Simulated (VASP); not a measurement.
Na3SF: single point with PBE

The system is Na3SF.

```
CELL_PARAMETERS angstrom
4.31495 0.00000 0.00000
0.00000 4.31495 0.00000
0.00000 0.00000 4.31495
ATOMIC_POSITIONS crystal
Na 0.00000 0.50000 0.50000
Na 0.50000 0.50000 0.00000
Na 0.50000 0.00000 0.50000
S 0.00000 0.00000 0.00000
F 0.50000 0.50000 0.50000
```

```
Program             : VASP 6.6.1
Task                : single point
Functional          : PBE
Potentials or basis : VASP PAW PBE potentials, release 64 (Na_pv, S, F)
Cutoff              : 600 eV
k mesh              : 6 × 6 × 6
Occupations         : gaussian, width 0.02 eV
Spin                : no spin polarisation
```

The pressure is 4.2 GPa and the band gap on the k mesh is 2.84 eV (least direct gap 2.97 eV).

Levels at points of the mesh, in eV from the valence-band top:
```
           k point  band 14  band 15  band 16  band 17  band 18  band 19  band 20  band 21
(0.00, 0.00, 0.00)    -4.65    -0.13    -0.13    -0.13     2.84     5.66     5.66     9.87
(0.50, 0.00, 0.00)    -4.63    -1.83    -0.12    -0.12     4.80     6.39     6.99     8.25
(0.50, 0.50, 0.00)    -4.64    -1.23    -1.23     0.00     4.79     5.74     8.11     8.11
(0.50, 0.50, 0.50)    -4.98    -1.15    -1.15    -1.15     5.96     5.96     5.96     8.82
```

Wall time 20 s on 1 thread of Intel Xeon 8481C, with other jobs on the host, peak memory 0.22 GiB.

Caveat: the cell stands under pressure. A k mesh can miss the band edges.
